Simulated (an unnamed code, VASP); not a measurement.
## Two plane-wave programs on GaSb5P

Contents of INCAR:

```
SYSTEM = GaSb5P
PREC = Accurate
ENCUT = 600
EDIFF = 1E-6
ISMEAR = 0
SIGMA = 0.2
LREAL = .FALSE.
LASPH = .TRUE.
NELM = 100
ALGO = Normal
ISIF = 3
LWAVE = .FALSE.
LCHARG = .FALSE.
GGA = PE
IBRION = 2
NSW = 36
EDIFFG = -0.08
```

KPOINTS

```
Automatic mesh
0
G
  3 3 3
  0 0 0
```

Contents of POSCAR:

```
GaSb5P
1.0
    0.0000000000      4.7315141800      4.7315141800
    4.7315141800      0.0000000000      4.7315141800
    4.7315141800      4.7315141800      0.0000000000
Ga Sb P
1 5 1
Direct
    0.2500000000      0.2500000000      0.2500000000
    0.6485845600      0.6485845600      0.6485845600
    0.6485845600      0.6485845600      0.0542463200
    0.6485845600      0.0542463200      0.6485845600
    0.0542463200      0.6485845600      0.6485845600
    0.0000000000      0.0000000000      0.0000000000
    0.5000000000      0.5000000000      0.5000000000
```

Input for the unnamed code:

```yaml
crystal:
  lattice:
    - [0.0, 4.73151418, 4.73151418]
    - [4.73151418, 0.0, 4.73151418]
    - [4.73151418, 4.73151418, 0.0]
  atoms:
    - { symbol: Ga, position: [0.25, 0.25, 0.25] }
    - { symbol: Sb, position: [0.64858456, 0.64858456, 0.64858456] }
    - { symbol: Sb, position: [0.64858456, 0.64858456, 0.05424632] }
    - { symbol: Sb, position: [0.64858456, 0.05424632, 0.64858456] }
    - { symbol: Sb, position: [0.05424632, 0.64858456, 0.64858456] }
    - { symbol: Sb, position: [0.0, 0.0, 0.0] }
    - { symbol: P, position: [0.5, 0.5, 0.5] }
basis:
  ecutwfc: 420
kpoints:
  mp_grid: { grid: [3, 3, 3] }
hamiltonian:
  xc: pbe
scf:
  occupations: { method: gaussian, width: 0.2 }
  lower_state_search: "off"
output:
  forces: true
  stress: true
  eigenvalues: true
relax:
  adjacent_minimum: "off"
  f_tol: 0.08
  max_steps: 16
  cell: { stress_tol: 0.8 }
```

Alike in both runs: task relaxation of cell and atoms; functional PBE; k mesh 3 × 3 × 3; occupations gaussian, width 0.2 eV; no spin polarisation.

|  | VASP | unnamed code |
| --- | --- | --- |
| version | VASP 6.6.1 | unnamed code |
| potentials or method | VASP PAW PBE potentials, release 64 (Ga_d, Sb, P) | scalar-relativistic, plane waves, PAW |
| plane-wave cutoff (eV) | 600 | 420 |
| valence electrons in the cell | 43 | 93 |

|  | VASP | unnamed code | unnamed code less VASP |
| --- | --- | --- | --- |
| gap on the k mesh at the Fermi level, each at its own relaxed structure (eV) | none | none | - |
| relaxed volume (Å³/atom) | 37.00 | 36.86 | -0.140 |
| relaxed length of the cell vector where the two differ most in proportion (Å) | 7.155 | 7.146 | -0.0090 |

A gap of «none» marks a metal or a gap that the smearing closes. VASP's potentials hold 43 valence electrons a cell and the unnamed code's 93, so a difference there can come from the potentials and not from the codes.

The k mesh is coarse, so the values compare programs but aren't converged. Spin-orbit coupling is off throughout. Noted on VASP's run: the volume moved by over 15 %.

Time and hardware:

|  | unnamed code | VASP |
| --- | --- | --- |
| wall time | 35 s | not given |
| run on | 1 thread | 1 core |
| processor | Arm Neoverse V2 | Intel Xeon Platinum 8175M (Skylake/Cascade Lake) |
| launch command | `dft run input.yaml --threads 1 --pin off --max-ram 2560MiB --backend cpu --events-out ev --progress --plain --runs-dir out` | `mpirun -np 1 vasp_std > vasp.out` |

Each run was timed once on a host shared with other jobs, which can slow it. The unnamed code's time covers its whole relaxation, of 6 steps. The unnamed code was a development build.
